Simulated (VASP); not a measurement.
# NaCl in VASP: notebook

NaCl is run at these levels: r2SCAN, HSE06; tasks: single point.

Program: VASP 6.6.1. These are calculated values, not measurements. Logs are shortened: lines on timing, memory, paths and dates and some standing lists are left out, and cuts for length are marked.

## Step 1: The cell of the first run

It takes space group R-3m (No. 166, trigonal). Conventional cell: a = 4.043 Å, b = 4.043 Å, c = 9.560 Å, α = 90.00°, β = 90.00°, γ = 120.00°. Within 3.7 Å of Na (site symmetry -3m) lie 6 Cl at 2.83 Å. Cl (site symmetry -3m) has 6 Na at 2.83 Å within 3.7 Å.

## Step 2: Single point, r2SCAN (epitaxial 111 strain +2.0%)

POSCAR

```
NaCl
1.0
   -0.0660880332      2.7926647738      2.7926647738
    2.7926647738     -0.0660880332      2.7926647738
    2.7926647738      2.7926647738     -0.0660880332
Na Cl
1 1
Direct
    0.0000000000      0.0000000000      0.0000000000
    0.5000000000      0.5000000000      0.5000000000
```

INCAR.step1

```
SYSTEM = NaCl
  ALGO = Normal
  EDIFF = 1E-4
  ENCUT = 520
  GGA = PE
  ISMEAR = 0
  LASPH = .TRUE.
  LCHARG = .FALSE.
  LREAL = .FALSE.
  LWAVE = .TRUE.
  NBANDS = 14
  NELM = 60
  PREC = Accurate
  SIGMA = 0.01
```

INCAR.step2

```
SYSTEM = NaCl
  ALGO = Normal
  EDIFF = 1E-6
  ENCUT = 520
  ISIF = 2
  ISMEAR = 0
  ISTART = 1
  LASPH = .TRUE.
  LCHARG = .FALSE.
  LMIXTAU = .TRUE.
  LREAL = .FALSE.
  LWAVE = .FALSE.
  METAGGA = R2SCAN
  NBANDS = 14
  NELM = 60
  PREC = Accurate
  SIGMA = 0.01
```

KPOINTS

```
k-points
0
G
  8 8 8
  0 0 0
```

Potentials or basis: VASP PAW PBE potentials, release 64 (Na_pv, Cl).

On the command line:

```sh
> cat potpaw_PBE.64/Na_pv/POTCAR potpaw_PBE.64/Cl/POTCAR > POTCAR
> cp INCAR.step1 INCAR
> mpirun -np 1 vasp_std > vasp.out
> cp INCAR.step2 INCAR
> mpirun -np 1 vasp_std > vasp.out
```

OUTCAR:

```text
SYSTEM = NaCl
   EDIFF = 1E-6
   ENCUT = 520
   ISIF = 2
   ISMEAR = 0
   ISTART = 1
   LASPH = .TRUE.
   LREAL = .FALSE.
   METAGGA = R2SCAN
   NELM = 60
   PREC = Accurate

 ion  position               nearest neighbor table
   1  0.000  0.000  0.000-
   2  0.500  0.500  0.500-

  LATTYP: Found a trigonal (rhomboedric) cell.
 ALAT       =     3.9499773045
 COS(alpha) =     0.4762017929

  Lattice vectors:

 A1 = (  -0.0660880332,   2.7926647738,   2.7926647738)
 A2 = (   2.7926647738,  -0.0660880332,   2.7926647738)
 A3 = (   2.7926647738,   2.7926647738,  -0.0660880332)

Analysis of symmetry for initial positions (statically):
=====================================================================
 Subroutine PRICEL returns:
 Original cell was already a primitive cell.

 Routine SETGRP: Setting up the symmetry group for a
 trigonal (rhombohedral) supercell.

 Subroutine GETGRP returns: Found 12 space group operations
 (whereof 12 operations were pure point group operations)
 out of a pool of 12 trial point group operations.

The static configuration has the point symmetry D_3d.

Analysis of symmetry for dynamics (positions and initial velocities):
=====================================================================
 Subroutine PRICEL returns:
 Original cell was already a primitive cell.

 Routine SETGRP: Setting up the symmetry group for a
 trigonal (rhombohedral) supercell.

 Subroutine GETGRP returns: Found 12 space group operations
 (whereof 12 operations were pure point group operations)
 out of a pool of 12 trial point group operations.

The dynamic configuration has the point symmetry D_3d.

 Subroutine INISYM returns: Found 12 space group operations
 (whereof 12 operations are pure point group operations),
 and found     1 'primitive' translations

----------------------------------------------------------------------------------------

                                     Primitive cell

  volume of cell :      45.1058

  direct lattice vectors                    reciprocal lattice vectors
    -0.066088033  2.792664774  2.792664774    -0.172807156  0.176995736  0.176995736
     2.792664774 -0.066088033  2.792664774     0.176995736 -0.172807156  0.176995736
     2.792664774  2.792664774 -0.066088033     0.176995736  0.176995736 -0.172807156

  length of vectors
     3.949977304  3.949977304  3.949977304     0.304166557  0.304166557  0.304166557

  position of ions in fractional coordinates (direct lattice)
     0.000000000  0.000000000  0.000000000
     0.500000000  0.500000000  0.500000000

  ion indices of the primitive-cell ions
   primitive index   ion index
                 1           1
                 2           2

----------------------------------------------------------------------------------------

 KPOINTS: k-points

Automatic generation of k-mesh.
 Grid dimensions read from file:
 generate k-points for:    8    8    8

 Generating k-lattice:

  Cartesian coordinates                     Fractional coordinates (reciprocal lattice)
    -0.021600895  0.022124467  0.022124467     0.125000000 -0.000000000 -0.000000000
     0.022124467 -0.021600895  0.022124467    -0.000000000  0.125000000 -0.000000000
     0.022124467  0.022124467 -0.021600895    -0.000000000 -0.000000000  0.125000000

  Length of vectors
     0.038020820  0.038020820  0.038020820

  Shift w.r.t. Gamma in fractional coordinates (k-lattice)
     0.000000000  0.000000000  0.000000000

 Subroutine IBZKPT returns following result:
 ===========================================

 Found     65 irreducible k-points:

 Following reciprocal coordinates:
            Coordinates               Weight
  0.000000  0.000000  0.000000      1.000000
  0.125000  0.000000  0.000000      6.000000
  0.250000  0.000000  0.000000      6.000000
  0.375000  0.000000  0.000000      6.000000
  0.500000  0.000000  0.000000      3.000000
  0.125000  0.125000  0.000000      6.000000
[... 16 lines left out ...]
  0.250000  0.125000  0.125000      6.000000
  0.375000  0.125000  0.125000      6.000000
 [... further k-points ...]
   k-points           NKPTS =     65   k-points in BZ     NKDIM =     65   number of bands    NBANDS=     14
   number of dos      NEDOS =    301   number of ions     NIONS =      2
   total plane-waves  NPLWV =  27000
   dimension x,y,z NGX =    30 NGY =   30 NGZ =   30
   dimension x,y,z NGXF=    60 NGYF=   60 NGZF=   60
   ions per type =               1   1
   NGX,Y,Z   is equivalent  to a cutoff of  12.63, 12.63, 12.63 a.u.
   NGXF,Y,Z  is equivalent  to a cutoff of  25.25, 25.25, 25.25 a.u.
 SYSTEM =  NaCl
   PREC   = accura    normal or accurate (medium, high low for compatibility)
   ISTART =      1    job   : 0-new  1-cont  2-samecut
   ICHARG =      0    charge: 1-file 2-atom 10-const
   ISPIN  =      1    spin polarized calculation?
   LNONCOLLINEAR =      F non collinear calculations
   LSORBIT =      F    spin-orbit coupling
   LASPH  =      T    aspherical Exc in radial PAW
   ENCUT  =  520.0 eV  38.22 Ry    6.18 a.u.   7.34  7.34  7.34*2*pi/ulx,y,z
   NELM   =     60;   NELMIN=  2; NELMDL=  0     # of ELM steps
   EDIFF  = 0.1E-05   stopping-criterion for ELM
   LREAL  =      F    real-space projection
   EDIFFG = 0.1E-04   stopping-criterion for IOM
   NSW    =      0    number of steps for IOM
   IBRION =     -1    ionic relax: 0-MD 1-quasi-New 2-CG
   NFREE  =      0    steps in history (QN), initial steepest desc. (CG)
   ISIF   =      2    stress and relaxation
   ISYM   =      2    0-nonsym 1-usesym 2-fastsym
   POTIM  = 0.5000    time-step for ionic-motion
   TEBEG  =    0.0;   TEEND  =   0.0 temperature during run
   PSTRESS=    0.0 pullay stress
   NELECT =      14.0000    total number of electrons
   NUPDOWN=      -1.0000    fix difference up-down
   EMIN   =  10.00;   EMAX   =-10.00  energy-range for DOS
   EFERMI =   0.00;   METHOD = LEGACY
   ISMEAR =     0;   SIGMA  =   0.01  broadening in eV -4-tet -1-fermi 0-gaus
   EFERMI_NEDOS =   21; number of points for ismear=-14 and -15
   IALGO  =     38    algorithm
   IMIX   =      4    mixing-type and parameters
     AMIX     =   0.40;   BMIX     =  1.00
     AMIX_MAG =   1.60;   BMIX_MAG =  1.00
  volume/ion in A,a.u.               =      22.55       152.19
  Fermi-wavevector in a.u.,A,eV,Ry     =   1.108426  2.094621 16.716224  1.228608
  Thomas-Fermi vector in A             =   2.244953
   LORBIT       =      0    0 simple, 1 ext, 2 COOP (PROOUT), +10 PAW based schemes
   METAGGA = R2SCAN    functional components
   LHFCALC =     F    Hartree Fock is set to
   AEXX    =    0.0000 exact exchange contribution
   IVDW    =     0    specifies the selected vdW correction
   LEPSILON=     F    determine dielectric tensor
   LRPA    =     F    only Hartree local field effects (RPA)
 non-spin polarized calculation
 Gauss-broadening in eV      SIGMA  =   0.01
  energy-cutoff  :      520.00
  volume of cell :       45.11
 maximum number of plane-waves:      1235
 NGX is ok and might be reduce to    30

 number of electron      13.9999993 magnetization

 Free energy of the ion-electron system (eV)
  ---------------------------------------------------
  ext. energy  EPLUGINS =         0.00000000
  ---------------------------------------------------
  free energy    TOTEN  =       -13.78345990 eV

  energy without entropy =      -13.78345990  energy(sigma->0) =      -13.78345990

 E-fermi :  -1.0534     XC(G=0):  -8.6178

 val. band max:       -1.1082414552   @ k =   0.0000   0.0000   0.0000
 cond. band min:       4.6961935464   @ k =   0.0000   0.0000   0.0000
 fundamental gap:      5.8044350016
 Fermi energy:        -1.0534444246

 k-point     1 :       0.0000    0.0000    0.0000
  band No.  band energies     occupation
      1     -22.7325      2.00000
      2     -22.7277      2.00000
      3     -22.7277      2.00000
      4     -14.4035      2.00000
      5      -1.2352      2.00000
      6      -1.2352      2.00000
      7      -1.1082      2.00000
      8       4.6962      0.00000
      9      10.3972      0.00000
     10      10.3972      0.00000
     11      10.9087      0.00000
     12      12.8110      0.00000
     13      12.8110      0.00000
     14      14.3718      0.00000

 k-point     2 :       0.1250    0.0000    0.0000
  band No.  band energies     occupation
      1     -22.7339      2.00000
      2     -22.7306      2.00000
      3     -22.7278      2.00000
      4     -14.3578      2.00000
      5      -1.5737      2.00000
      6      -1.2731      2.00000
      7      -1.1635      2.00000
      8       5.1803      0.00000
      9       9.9369      0.00000
     10      10.6033      0.00000
     11      11.0590      0.00000
     12      12.5614      0.00000
     13      12.6423      0.00000
     14      15.3731      0.00000

 k-point     3 :       0.2500    0.0000    0.0000
  band No.  band energies     occupation
      1     -22.7423      2.00000
      2     -22.7326      2.00000
      3     -22.7283      2.00000
      4     -14.2445      2.00000
      5      -2.2835      2.00000
      6      -1.3619      2.00000
      7      -1.2659      2.00000
      8       6.1415      0.00000
      9       9.4486      0.00000
     10      10.8081      0.00000
     11      11.1578      0.00000
     12      12.6830      0.00000
     13      12.9826      0.00000
     14      15.5229      0.00000

 k-point     4 :       0.3750    0.0000    0.0000
  band No.  band energies     occupation
      1     -22.7518      2.00000
      2     -22.7335      2.00000
      3     -22.7287      2.00000
      4     -14.1268      2.00000
      5      -2.8824      2.00000
      6      -1.4473      2.00000
      7      -1.3620      2.00000
      8       6.6890      0.00000
      9       9.8081      0.00000
     10      10.6063      0.00000
     11      10.9114      0.00000
     12      13.9602      0.00000
     13      14.3916      0.00000
     14      14.9813      0.00000

 k-point     5 :       0.5000    0.0000    0.0000
  band No.  band energies     occupation
      1     -22.7557      2.00000
      2     -22.7338      2.00000
      3     -22.7289      2.00000
      4     -14.0766      2.00000
      5      -3.1093      2.00000
      6      -1.4817      2.00000
      7      -1.4006      2.00000
      8       6.7681      0.00000
      9      10.2742      0.00000
     10      10.4851      0.00000
     11      10.7900      0.00000
[... 276 lines left out ...]
 k-point    22 :       0.1250    0.1250    0.1250
  band No.  band energies     occupation
      1     -22.7368      2.00000
      2     -22.7280      2.00000
      3     -22.7280      2.00000
      4     -14.3527      2.00000
      5      -1.4740      2.00000
      6      -1.2832      2.00000
      7      -1.2832      2.00000
      8       5.1912      0.00000
      9      10.2459      0.00000
     10      10.6217      0.00000
     11      10.6217      0.00000
     12      12.5307      0.00000
     13      12.5307      0.00000
     14      15.3921      0.00000

 k-point    23 :       0.2500    0.1250    0.1250
  band No.  band energies     occupation
      1     -22.7408      2.00000
      2     -22.7308      2.00000
      3     -22.7278      2.00000
      4     -14.2831      2.00000
      5      -1.9199      2.00000
      6      -1.3908      2.00000
      7      -1.3082      2.00000
      8       5.8553      0.00000
      9       9.5276      0.00000
     10      10.9372      0.00000
     11      10.9645      0.00000
     12      11.8319      0.00000
     13      13.0801      0.00000
     14      16.4272      0.00000

 k-point    24 :       0.3750    0.1250    0.1250
  band No.  band energies     occupation
      1     -22.7474      2.00000
      2     -22.7342      2.00000
      3     -22.7282      2.00000
      4     -14.1705      2.00000
      5      -2.5178      2.00000
      6      -1.5315      2.00000
      7      -1.3960      2.00000
      8       6.7963      0.00000
      9       9.1934      0.00000
     10      10.5965      0.00000
     11      11.0728      0.00000
     12      12.1631      0.00000
     13      14.3860      0.00000
     14      16.3988      0.00000

 [... further k-points ...]
[... 5 lines left out ...]
  --------------------------------------------------------------------------------------
  -------------------------------------------------------------------------------------
  Total       -0.2266596     -0.2266596     -0.2266596      0.0917099      0.0917099      0.0917099
  in kB       -8.0510429     -8.0510429     -8.0510429      3.2575747      3.2575747      3.2575747
  external PRESSURE =      -8.0510429 kB  Pullay stress =       0.0000000 kB

 VOLUME and BASIS-vectors are now :
 -----------------------------------------------------------------------------
  energy-cutoff  :      520.00
  volume of cell :       45.11
      direct lattice vectors                 reciprocal lattice vectors
    -0.066088033  2.792664774  2.792664774    -0.172807156  0.176995736  0.176995736
     2.792664774 -0.066088033  2.792664774     0.176995736 -0.172807156  0.176995736
     2.792664774  2.792664774 -0.066088033     0.176995736  0.176995736 -0.172807156

 POSITION                                       TOTAL-FORCE (eV/Angst)
 -----------------------------------------------------------------------------------
      0.00000      0.00000      0.00000         0.000000     -0.000000     -0.000000
      2.75962      2.75962      2.75962        -0.000000      0.000000      0.000000
 -----------------------------------------------------------------------------------
    total drift:                               -0.000000      0.000000      0.000000

  FREE ENERGIE OF THE ION-ELECTRON SYSTEM (eV)
  ---------------------------------------------------
  free  energy   TOTEN  =       -13.7834599015 eV

  energy  without entropy=      -13.7834599015  energy(sigma->0) =      -13.78345990
```

It took 92 s on 1 thread of AMD EPYC 9R45 (Zen 5), shared host; peak memory 0.15 GiB.

What came out:

| Item | Value |
| --- | --- |
| Free energy | -13.7835 eV |
| Pressure | -0.8 GPa |
| Band gap on the k mesh | 5.80 eV |

Levels at points of the mesh, in eV from the valence-band top:
| k point | band 4 | band 5 | band 6 | band 7 | band 8 | band 9 | band 10 | band 11 |
| --- | --- | --- | --- | --- | --- | --- | --- | --- |
| (0.00, 0.00, 0.00) | -13.30 | -0.13 | -0.13 | 0.00 | 5.80 | 11.51 | 11.51 | 12.02 |
| (0.50, 0.00, 0.00) | -12.97 | -2.00 | -0.37 | -0.29 | 7.88 | 11.38 | 11.59 | 11.90 |
| (0.50, 0.50, 0.00) | -12.91 | -1.75 | -0.75 | -0.62 | 8.29 | 8.59 | 12.06 | 15.63 |
| (0.50, 0.50, 0.50) | -12.93 | -1.96 | -0.44 | -0.44 | 7.76 | 11.46 | 11.46 | 11.75 |

Caveat: the cell differs from its parent crystal (epitaxial 111 strain +2.0%); the PAW data sets were made with another functional, which shifts forces and pressure a little.

## Step 3: Single point, HSE06 (strain -2.0%)

POSCAR

```
NaCl
1.0
    0.0000000000      2.7466448537      2.7466448537
    2.7466448537      0.0000000000      2.7466448537
    2.7466448537      2.7466448537      0.0000000000
Na Cl
1 1
Direct
    0.0000000000      0.0000000000      0.0000000000
    0.5000000000      0.5000000000      0.5000000000
```

INCAR.step1

```
SYSTEM = NaCl
PREC = Accurate ; ENCUT = 520
EDIFF = 1E-5 ; ISMEAR = 0
SIGMA = 0.01 ; LREAL = .FALSE.
LASPH = .TRUE. ; NELM = 60
ALGO = Normal ; ISIF = 2
LWAVE = .TRUE. ; NBANDS = 14
GGA = PE
```

INCAR.step2

```
SYSTEM = NaCl
PREC = Accurate ; ENCUT = 520
EDIFF = 1E-7 ; ISMEAR = 0
SIGMA = 0.01 ; LREAL = .FALSE.
LASPH = .TRUE. ; NELM = 60
ALGO = Normal ; ISIF = 2
LWAVE = .FALSE. ; LCHARG = .TRUE.
GGA = PE ; LHFCALC = .TRUE.
HFSCREEN = 0.2079 ; PRECFOCK = Normal
LELF = .TRUE. ; LVHAR = .TRUE.
NBANDS = 14 ; ISTART = 1
```

KPOINTS

```
regular mesh
0
G
  6 6 6
  0 0 0
```

Potentials or basis: VASP PAW PBE potentials, release 64 (Na_pv, Cl).

On the command line:

```sh
> cat potpaw_PBE.64/Na_pv/POTCAR potpaw_PBE.64/Cl/POTCAR > POTCAR
> cp INCAR.step1 INCAR
> mpirun -np 1 vasp_std > vasp.out
> cp INCAR.step2 INCAR
> mpirun -np 1 vasp_std > vasp.out
```

Wall time 17 min (1 thread of AMD EPYC 9R45 (Zen 5), shared host); peak memory 0.24 GiB.

It converged, with:

```yaml
Free_energy: -7.8484 eV
Pressure: 2.7 GPa
Band_gap_on_the_k_mesh: 6.82 eV
```

Levels at points of the mesh, in eV from the valence-band top:
| k point | band 5 | band 6 | band 7 | band 8 | band 9 | band 10 |
| --- | --- | --- | --- | --- | --- | --- |
| (0.00, 0.00, 0.00) | 0.00 | 0.00 | 0.00 | 6.82 | 12.71 | 12.71 |
| (0.50, 0.00, 0.00) | -2.31 | -0.33 | -0.33 | 8.78 | 12.71 | 12.71 |
| (0.50, 0.50, 0.00) | -2.02 | -0.73 | -0.73 | 9.23 | 9.35 | 13.51 |

Caveat: the cell differs from its parent crystal (strain -2.0%); the PAW data sets were made with another functional, which shifts forces and pressure a little.
